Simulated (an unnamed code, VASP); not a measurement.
# One calculation of ZrO2, two programs

Contents of POSCAR:

```
ZrO2
1.0
    2.5445789638      2.5445789638      0.0000000000
   -2.5445789638      2.5445789638      0.0000000000
    0.0539786712      0.0539786712      5.0891579276
Zr O
2 4
Direct
    0.0000000000      0.0000000000      0.0000000000
    0.5000000000      0.5000000000      0.5000000000
   -0.0014393669      0.5000000000      0.7500479465
    0.5014393669      0.0000000000      0.7499520535
    0.4985606331      0.0000000000      0.2500479465
    0.0014393669      0.5000000000      0.2499520535
```

INCAR.step1

```
ALGO     = Normal         # electronic algorithm
EDIFF    = 1E-5           # SCF threshold, eV
ENCUT    = 660            # plane-wave cutoff, eV
GGA      = PE             # functional
GGA_COMPAT= False        
ISMEAR   = 0              # smearing method
LASPH    = True           # aspherical terms in the spheres
LCHARG   = False          # write CHGCAR
LREAL    = False          # projectors in reciprocal space
LWAVE    = True           # write WAVECAR
NBANDS   = 33             # bands
NELM     = 120            # most SCF steps
PREC     = Accurate       # precision mode
SIGMA    = 0.02           # smearing width, eV
```

INCAR.step2

```
ALGO     = Normal         # electronic algorithm
EDIFF    = 1E-6           # SCF threshold, eV
ENCUT    = 660            # plane-wave cutoff, eV
GGA_COMPAT= False        
ISIF     = 2              # what is computed and relaxed
ISMEAR   = 0              # smearing method
ISTART   = 1            
LASPH    = True           # aspherical terms in the spheres
LCHARG   = True           # write CHGCAR
LELF     = True           # ELF
LMIXTAU  = True         
LREAL    = False          # projectors in reciprocal space
LVHAR    = True         
LWAVE    = False          # write WAVECAR
METAGGA  = R2SCAN         # meta-GGA
NBANDS   = 33             # bands
NELM     = 120            # most SCF steps
PREC     = Accurate       # precision mode
SIGMA    = 0.02           # smearing width, eV
```

KPOINTS

```
k-points
0
Gamma
  6 6 6
```

Input for the unnamed code:

```yaml
crystal:
  lattice:
    - [2.5445789638, 2.5445789638, 0.0]
    - [-2.5445789638, 2.5445789638, 0.0]
    - [0.0539786712, 0.0539786712, 5.0891579276]
  atoms:
    - { symbol: Zr, position: [0.0, 0.0, 0.0] }
    - { symbol: Zr, position: [0.5, 0.5, 0.5] }
    - { symbol: O, position: [-0.0014393669, 0.5, 0.7500479465] }
    - { symbol: O, position: [0.5014393669, 0.0, 0.7499520535] }
    - { symbol: O, position: [0.4985606331, 0.0, 0.2500479465] }
    - { symbol: O, position: [0.0014393669, 0.5, 0.2499520535] }
basis:
  ecutwfc: 500
kpoints:
  mp_grid: { grid: [6, 6, 6] }
  band_path: { path: [VBM, CBM], npoints: 2 }
hamiltonian:
  xc: r2scan
scf:
  occupations: { method: gaussian, width: 0.02 }
output:
  forces: true
  stress: true
  eigenvalues: true
checkpoint:
  read: start.run
  write: ck
  compress: false
  write_wavefunctions: false
  write_every: 100000
```

Alike in both runs: task single point; functional r2SCAN; k mesh 6 × 6 × 6; occupations gaussian, width 0.02 eV; no spin polarisation.

|  | VASP | unnamed code |
| --- | --- | --- |
| version | VASP 6.6.1 | unnamed code |
| potentials or method | VASP PAW PBE potentials, release 64 (Zr_sv, O) | scalar-relativistic, plane waves, PAW |
| plane-wave cutoff (eV) | 660 | 500 |
| valence electrons in the cell | 48 | 48 |

VASP gave:

| Quantity | Value |
| --- | --- |
| gap on the k mesh at the Fermi level (eV) | 3.88 |
| least direct gap on the mesh (eV) | 3.88 |
| pressure (GPa) | 0.1 |
| traceless stress, the component that is largest in VASP (GPa) | -0.77 |

Q: Which values does the unnamed code return?

A: gap on the k mesh at the Fermi level (eV): 3.89; least direct gap on the mesh (eV): 3.89; pressure (GPa): 0.0; traceless stress, the component that is largest in VASP (GPa): -0.74.

VASP's potentials were made for PBE, not for r2SCAN. The functional is the same, so the differences come from potentials, cutoffs and numerics.

Cost of the runs:

|  | unnamed code | VASP |
| --- | --- | --- |
| wall time | 76 s | not given |
| run on | 1 thread | 1 core |
| processor | Intel Xeon at 2.5 GHz (Skylake/Cascade Lake) | virtual AMD Turin |
| launch command | `dft run input.yaml --threads 1 --pin off --max-ram 2560MiB --backend cpu --events-out ev --progress --plain --runs-dir out` | `mpirun -np 1 vasp_std > vasp.out` |

Each run was timed once on a shared host, so it is rough. A run may also have computed things that aren't shown. The unnamed code was a development build.
